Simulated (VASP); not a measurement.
# WS3 in VASP: single point with PBE

Aim: the single point of WS3 with PBE.

Everything below comes from runs of VASP 6.6.1. Logs are shortened: lines on timing, memory, paths and dates and some standing lists are left out, and cuts for length are marked.

### Step 1. The cell of the first run

The typed cell holds 8 atoms: a = 5.189 Å, b = 5.189 Å, c = 7.066 Å, α = 90.00°, β = 90.00°, γ = 120.00°.

The cell was generated, and may not be a known phase.

### Step 2. Single point, PBE

The input, INCAR:

```
SYSTEM = WS3
ALGO = Normal
EDIFF = 1E-6
ENCUT = 500
GGA = PE
GGA_COMPAT = .False.
ISIF = 2
ISMEAR = 0
LASPH = .True.
LCHARG = .False.
LREAL = .False.
LWAVE = .False.
NBANDS = 42
NELM = 120
PREC = Accurate
SIGMA = 0.15
```

The input, KPOINTS:

```
k-points
0
Gamma
  3 3 2
  0 0 0
```

The input, POSCAR:

```
WS3
1.0
    5.1893319360      0.0000000000      0.0000000000
   -2.5946659680      4.4940932853      0.0000000000
    0.0000000000      0.0000000000      7.0655729731
W S
2 6
Direct
    0.6666666667      0.3333333333      0.9071706013
    0.3333333333      0.6666666667     -0.0128133898
    0.1635449844      0.8364550156      0.7303288312
    0.1635449844      0.3270899688      0.7303288312
    0.6729100312      0.8364550156      0.7303288312
    0.8364631689      0.1635368311      0.1640596383
    0.8364631689      0.6729263378      0.1640596383
    0.3270736622      0.1635368311      0.1640596383
```

Potentials or basis: VASP PAW PBE potentials, release 64 (W_sv, S).

On the command line:

```bash
> cat potpaw_PBE.64/W_sv/POTCAR potpaw_PBE.64/S/POTCAR > POTCAR
> mpirun -np 1 vasp_std > vasp.out
```

OUTCAR:

```text
SYSTEM = WS3
   EDIFF = 1E-6
   ENCUT = 500
   GGA = PE
   ISIF = 2
   ISMEAR = 0
   LASPH = .True.
   LREAL = .False.
   NELM = 120
   PREC = Accurate

 ion  position               nearest neighbor table
   1  0.667  0.333  0.907-   6 2.37   8 2.37   7 2.37   4 2.88   5 2.88   3 2.88   3 2.88   4 2.88
                             5 2.88   2 3.05   2 3.05   2 3.05
   2  0.333  0.667  0.987-   3 2.37   5 2.37   4 2.37   7 2.88   8 2.88   6 2.88   6 2.88   7 2.88
                             8 2.88   1 3.05   1 3.05   1 3.05
   3  0.164  0.836  0.730-   2 2.37   5 2.55   4 2.55   5 2.64   4 2.64   1 2.88   1 2.88
   4  0.164  0.327  0.730-   2 2.37   3 2.55   5 2.55   3 2.64   5 2.64   1 2.88   1 2.88
   5  0.673  0.836  0.730-   2 2.37   3 2.55   4 2.55   3 2.64   4 2.64   1 2.88   1 2.88
   6  0.836  0.164  0.164-   1 2.37   8 2.55   7 2.55   8 2.64   7 2.64   2 2.88   2 2.88
   7  0.836  0.673  0.164-   1 2.37   6 2.55   8 2.55   6 2.64   8 2.64   2 2.88   2 2.88
   8  0.327  0.164  0.164-   1 2.37   6 2.55   7 2.55   6 2.64   7 2.64   2 2.88   2 2.88

  LATTYP: Found a hexagonal cell.
 ALAT       =     5.1893319360
 C/A-ratio  =     1.3615573373

  Lattice vectors:

 A1 = (   5.1893319360,   0.0000000000,   0.0000000000)
 A2 = (  -2.5946659680,   4.4940932853,   0.0000000000)
 A3 = (   0.0000000000,   0.0000000000,   7.0655729731)

Analysis of symmetry for initial positions (statically):
=====================================================================
 Subroutine PRICEL returns:
 Original cell was already a primitive cell.

 Routine SETGRP: Setting up the symmetry group for a
 hexagonal supercell.

 Subroutine GETGRP returns: Found  6 space group operations
 (whereof  6 operations were pure point group operations)
 out of a pool of 24 trial point group operations.

The static configuration has the point symmetry C_3v.

Analysis of symmetry for dynamics (positions and initial velocities):
=====================================================================
 Subroutine PRICEL returns:
 Original cell was already a primitive cell.

 Routine SETGRP: Setting up the symmetry group for a
 hexagonal supercell.

 Subroutine GETGRP returns: Found  6 space group operations
 (whereof  6 operations were pure point group operations)
 out of a pool of 24 trial point group operations.

The dynamic configuration has the point symmetry C_3v.

 Subroutine INISYM returns: Found  6 space group operations
 (whereof  6 operations are pure point group operations),
 and found     1 'primitive' translations

----------------------------------------------------------------------------------------

                                     Primitive cell

  volume of cell :     164.7786

  direct lattice vectors                    reciprocal lattice vectors
     5.189331936  0.000000000  0.000000000     0.192703032  0.111257148  0.000000000
    -2.594665968  4.494093285  0.000000000     0.000000000  0.222514295  0.000000000
     0.000000000  0.000000000  7.065572973     0.000000000  0.000000000  0.141531338

  length of vectors
     5.189331936  5.189331936  7.065572973     0.222514295  0.222514295  0.141531338

  position of ions in fractional coordinates (direct lattice)
     0.666666667  0.333333333  0.907170601
     0.333333333  0.666666667  0.987186610
     0.163544984  0.836455016  0.730328831
     0.163544984  0.327089969  0.730328831
     0.672910031  0.836455016  0.730328831
     0.836463169  0.163536831  0.164059638
     0.836463169  0.672926338  0.164059638
     0.327073662  0.163536831  0.164059638

  ion indices of the primitive-cell ions
   primitive index   ion index
                 1           1
                 2           2
                 3           3
                 4           4
                 5           5
                 6           6
                 7           7
                 8           8

----------------------------------------------------------------------------------------

 KPOINTS: k-points

Automatic generation of k-mesh.
 Grid dimensions read from file:
 generate k-points for:    3    3    2

 Generating k-lattice:

  Cartesian coordinates                     Fractional coordinates (reciprocal lattice)
     0.064234344  0.037085716  0.000000000     0.333333333  0.000000000  0.000000000
     0.000000000  0.074171432  0.000000000     0.000000000  0.333333333  0.000000000
     0.000000000  0.000000000  0.070765669     0.000000000  0.000000000  0.500000000

  Length of vectors
     0.074171432  0.074171432  0.070765669

  Shift w.r.t. Gamma in fractional coordinates (k-lattice)
     0.000000000  0.000000000  0.000000000

 Subroutine IBZKPT returns following result:
 ===========================================

 Found      6 irreducible k-points:

 Following reciprocal coordinates:
            Coordinates               Weight
  0.000000  0.000000  0.000000      1.000000
  0.333333 -0.000000  0.000000      6.000000
  0.333333  0.333333  0.000000      2.000000
  0.000000  0.000000  0.500000      1.000000
  0.333333 -0.000000  0.500000      6.000000
  0.333333  0.333333  0.500000      2.000000
   k-points           NKPTS =      6   k-points in BZ     NKDIM =      6   number of bands    NBANDS=     42
   number of dos      NEDOS =    301   number of ions     NIONS =      8
   total plane-waves  NPLWV =  86400
   dimension x,y,z NGX =    40 NGY =   40 NGZ =   54
   dimension x,y,z NGXF=    80 NGYF=   80 NGZF=  108
   ions per type =               2   6
   NGX,Y,Z   is equivalent  to a cutoff of  12.81, 12.81, 12.71 a.u.
   NGXF,Y,Z  is equivalent  to a cutoff of  25.63, 25.63, 25.41 a.u.
 SYSTEM =  WS3
   PREC   = accura    normal or accurate (medium, high low for compatibility)
   ISTART =      0    job   : 0-new  1-cont  2-samecut
   ICHARG =      2    charge: 1-file 2-atom 10-const
   ISPIN  =      1    spin polarized calculation?
   LNONCOLLINEAR =      F non collinear calculations
   LSORBIT =      F    spin-orbit coupling
   LASPH  =      T    aspherical Exc in radial PAW
   ENCUT  =  500.0 eV  36.75 Ry    6.06 a.u.   9.46  9.46 12.88*2*pi/ulx,y,z
   NELM   =    120;   NELMIN=  2; NELMDL= -5     # of ELM steps
   EDIFF  = 0.1E-05   stopping-criterion for ELM
   LREAL  =      F    real-space projection
   EDIFFG = 0.1E-04   stopping-criterion for IOM
   NSW    =      0    number of steps for IOM
   IBRION =     -1    ionic relax: 0-MD 1-quasi-New 2-CG
   NFREE  =      0    steps in history (QN), initial steepest desc. (CG)
   ISIF   =      2    stress and relaxation
   ISYM   =      2    0-nonsym 1-usesym 2-fastsym
   POTIM  = 0.5000    time-step for ionic-motion
   TEBEG  =    0.0;   TEEND  =   0.0 temperature during run
   PSTRESS=    0.0 pullay stress
   NELECT =      64.0000    total number of electrons
   NUPDOWN=      -1.0000    fix difference up-down
   EMIN   =  10.00;   EMAX   =-10.00  energy-range for DOS
   EFERMI =   0.00;   METHOD = LEGACY
   ISMEAR =     0;   SIGMA  =   0.15  broadening in eV -4-tet -1-fermi 0-gaus
   EFERMI_NEDOS =   21; number of points for ismear=-14 and -15
   IALGO  =     38    algorithm
   IMIX   =      4    mixing-type and parameters
     AMIX     =   0.40;   BMIX     =  1.00
     AMIX_MAG =   1.60;   BMIX_MAG =  1.00
  volume/ion in A,a.u.               =      20.60       139.00
  Fermi-wavevector in a.u.,A,eV,Ry     =   1.194450  2.257183 19.411568  1.426710
  Thomas-Fermi vector in A             =   2.330439
   LORBIT       =      0    0 simple, 1 ext, 2 COOP (PROOUT), +10 PAW based schemes
   GGA     = PE    functional components
   LHFCALC =     F    Hartree Fock is set to
   AEXX    =    0.0000 exact exchange contribution
   IVDW    =     0    specifies the selected vdW correction
   LEPSILON=     F    determine dielectric tensor
   LRPA    =     F    only Hartree local field effects (RPA)
 non-spin polarized calculation
 Gauss-broadening in eV      SIGMA  =   0.15
  energy-cutoff  :      500.00
  volume of cell :      164.78
 maximum number of plane-waves:      4238
 NGX is ok and might be reduce to    40

 number of electron      63.9999997 magnetization

 Free energy of the ion-electron system (eV)
  ---------------------------------------------------
  ext. energy  EPLUGINS =         0.00000000
  ---------------------------------------------------
  free energy    TOTEN  =       -46.55999245 eV

  energy without entropy =      -46.52329392  energy(sigma->0) =      -46.54164318

 E-fermi :   5.9431     XC(G=0):  -9.7980

 val. band max:        5.8271656801   @ k =   0.3333  -0.0000   0.0000
 cond. band min:       6.0487272169   @ k =   0.3333   0.3333   0.5000
 fundamental gap:      0.2215615368
 Fermi energy:         5.9431380088

 k-point     1 :       0.0000    0.0000    0.0000
  band No.  band energies     occupation
      1     -69.0409      2.00000
      2     -69.0192      2.00000
      3     -33.3394      2.00000
      4     -33.3394      2.00000
      5     -33.2940      2.00000
      6     -33.2537      2.00000
[... 34 lines left out ...]
     41       9.3048      0.00000
     42       9.3048      0.00000

 k-point     2 :       0.3333   -0.0000    0.0000
  band No.  band energies     occupation
      1     -69.0363      2.00000
      2     -69.0238      2.00000
      3     -33.3533      2.00000
      4     -33.3276      2.00000
      5     -33.2717      2.00000
      6     -33.2633      2.00000
[... 34 lines left out ...]
     41       9.2004      0.00000
     42       9.3058      0.00000

 k-point     3 :       0.3333    0.3333    0.0000
  band No.  band energies     occupation
      1     -69.0301      2.00000
      2     -69.0300      2.00000
      3     -33.3670      2.00000
      4     -33.2969      2.00000
      5     -33.2968      2.00000
      6     -33.2147      2.00000
[... 34 lines left out ...]
     41       8.5422      0.00000
     42       8.6037      0.00000

 k-point     4 :       0.0000    0.0000    0.5000
  band No.  band energies     occupation
      1     -69.0410      2.00000
      2     -69.0192      2.00000
      3     -33.3394      2.00000
      4     -33.3394      2.00000
      5     -33.2940      2.00000
      6     -33.2537      2.00000
[... 34 lines left out ...]
     41       9.4996      0.00000
     42       9.4997      0.00000

 k-point     5 :       0.3333   -0.0000    0.5000
  band No.  band energies     occupation
      1     -69.0363      2.00000
      2     -69.0238      2.00000
      3     -33.3533      2.00000
      4     -33.3276      2.00000
      5     -33.2717      2.00000
      6     -33.2633      2.00000
[... 34 lines left out ...]
     41       9.3270      0.00000
     42       9.4088      0.00000

 k-point     6 :       0.3333    0.3333    0.5000
  band No.  band energies     occupation
      1     -69.0301      2.00000
      2     -69.0300      2.00000
      3     -33.3670      2.00000
      4     -33.2969      2.00000
      5     -33.2968      2.00000
      6     -33.2147      2.00000
[... 34 lines left out ...]
     41       8.5500      0.00000
     42       8.5508      0.00000

------------------------ aborting loop because EDIFF is reached ----------------------------------------

  FORCE on cell =-STRESS in cart. coord.  units (eV):
  Direction    XX          YY          ZZ          XY          YZ          ZX
  --------------------------------------------------------------------------------------
  -------------------------------------------------------------------------------------
  Total       -0.0129094     -0.0129094     -0.1614643      0.0000000     -0.0000000      0.0000000
  in kB       -0.1255204     -0.1255204     -1.5699517      0.0000000     -0.0000000      0.0000000
  external PRESSURE =      -0.6069975 kB  Pullay stress =       0.0000000 kB

 VOLUME and BASIS-vectors are now :
 -----------------------------------------------------------------------------
  energy-cutoff  :      500.00
  volume of cell :      164.78
      direct lattice vectors                 reciprocal lattice vectors
     5.189331936  0.000000000  0.000000000     0.192703032  0.111257148  0.000000000
    -2.594665968  4.494093285  0.000000000     0.000000000  0.222514295  0.000000000
     0.000000000  0.000000000  7.065572973     0.000000000  0.000000000  0.141531338

 POSITION                                       TOTAL-FORCE (eV/Angst)
 -----------------------------------------------------------------------------------
      2.59467      1.49803      6.40968        -0.000000     -0.000000      0.045190
     -0.00000      2.99606      6.97504        -0.000000     -0.000000     -0.039215
     -1.32163      3.75911      5.16019        -0.008648      0.004993      0.013635
     -0.00000      1.46997      5.16019        -0.000000     -0.009986      0.013635
      1.32163      3.75911      5.16019         0.008648      0.004993      0.013635
      3.91636      0.73495      1.15918         0.006705     -0.003871     -0.015627
      2.59467      3.02419      1.15918         0.000000      0.007742     -0.015627
      1.27297      0.73495      1.15918        -0.006705     -0.003871     -0.015627
 -----------------------------------------------------------------------------------
    total drift:                               -0.000000      0.000000      0.000934

  FREE ENERGIE OF THE ION-ELECTRON SYSTEM (eV)
  ---------------------------------------------------
  free  energy   TOTEN  =       -46.5599924483 eV

  energy  without entropy=      -46.5232939158  energy(sigma->0) =      -46.54164318
```

It took 66 s on 1 thread of Intel Xeon 8481C, shared host; peak memory 0.28 GiB.

Results:

* Free energy: -46.5600 eV
* Pressure: -0.1 GPa
* Largest force: 0.045 eV/Å
* Band gap on the k mesh: zero (bands 32 and 33 overlap by 1.63 eV)

Forces in eV/Å, atoms in the order of the input:
```
W    0.000  0.000  0.045
W    0.000  0.000 -0.039
S   -0.009  0.005  0.014
S    0.000 -0.010  0.014
S    0.009  0.005  0.014
S    0.007 -0.004 -0.016
S    0.000  0.008 -0.016
S   -0.007 -0.004 -0.016
```

Stress tensor (GPa, compression positive):
```
-0.01  0.00  0.00
 0.00 -0.01  0.00
 0.00  0.00 -0.16
```

Caveat: the k points lie up to 0.47 Å⁻¹ apart, too coarse for converged energies and pressures of a metal; spin-orbit coupling is left out, which moves the levels of the heavy elements.

The gap in the log of VASP goes by the Fermi energy; the results here count the filled bands.